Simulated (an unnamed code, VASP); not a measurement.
**One calculation of HfH3, two programs**

The input POSCAR:

```
HfH3
1.0
   -1.5388061611      1.4943322841      3.0373554502
    1.5288896885     -1.4997212359      3.0350816732
    1.5494939149      1.5103989730     -3.0400699594
Hf H
1 3
Direct
    0.0230400000      0.0166500000      0.0139900000
    0.8191000000      0.2168100000      0.5353800000
    0.3079200000      0.7110900000      0.5817300000
    0.5008700000      0.4713600000      0.9859600000
```

File INCAR.step1:

```
SYSTEM = HfH3
PREC = Accurate
ENCUT = 520
ISMEAR = 1
SIGMA = 0.1
LREAL = .FALSE.
LASPH = .TRUE.
NELM = 60
NBANDS = 14
GGA = PE
ALGO = Normal
EDIFF = 1E-4
LWAVE = .TRUE.
LCHARG = .FALSE.
```

Contents of INCAR.step2:

```
SYSTEM = HfH3
PREC = Accurate
ENCUT = 520
EDIFF = 1E-7
ISMEAR = 1
SIGMA = 0.1
LREAL = .FALSE.
LASPH = .TRUE.
NELM = 60
ALGO = Normal
ISIF = 2
LWAVE = .FALSE.
LCHARG = .FALSE.
METAGGA = R2SCAN
LMIXTAU = .TRUE.
NBANDS = 14
ISTART = 1
```

KPOINTS

```
regular mesh
0
G
  6 6 7
  0 0 0
```

Input for the unnamed code:

```yaml
crystal:
  lattice:
    - [-1.5388061611199682, 1.4943322841118467, 3.0373554502364137]
    - [1.528889688543833, -1.4997212358754435, 3.0350816731911787]
    - [1.5494939148964695, 1.5103989730129788, -3.0400699593961438]
  atoms:
    - { symbol: Hf, position: [0.02304, 0.01665, 0.01399] }
    - { symbol: H, position: [0.8191, 0.21681, 0.53538] }
    - { symbol: H, position: [0.30792, 0.71109, 0.58173] }
    - { symbol: H, position: [0.50087, 0.47136, 0.98596] }
basis:
  ecutwfc: 650.0
  xc_grid: 2
kpoints:
  mp_grid:
    grid: [6, 6, 7]
hamiltonian:
  xc: r2scan
scf:
  convergence:
    dr2_threshold: 1.0e-09
  occupations:
    method: cold
output:
  forces: true
  stress: true
```

Alike in both runs: task single point; functional r2SCAN; k mesh 6 × 6 × 7; no spin polarisation.

|  | VASP | unnamed code |
| --- | --- | --- |
| version | VASP 6.6.1 | unnamed code |
| potentials or method | VASP PAW PBE potentials, release 64 (Hf_pv, H), cutoff 520 eV | plane waves, PAW |
| occupations | methfessel-paxton of order 1, width 0.1 eV | cold |
| valence electrons in the cell | 13 | 29 |

The unnamed code gave:

- pressure (GPa): 3.2
- traceless stress, the component that is largest in VASP (GPa): 5.00
- rms of the force components (eV/Å): 0.537

Q: Estimate VASP's values.

A: Pressure (GPa): 2.0; traceless stress, the component that is largest in VASP (GPa): 5.01; rms of the force components (eV/Å): 0.536.

VASP's potentials were made for PBE, not for r2SCAN. Atom by atom the forces differ by 0.005 eV/Å (rms over components). VASP's potentials hold 13 valence electrons a cell and the unnamed code's 29, so a difference there can come from the potentials and not from the codes. The unnamed code's warnings: stress scf threshold loose.

The k mesh is coarse, so the values compare programs but aren't converged. Spin-orbit coupling is off throughout.
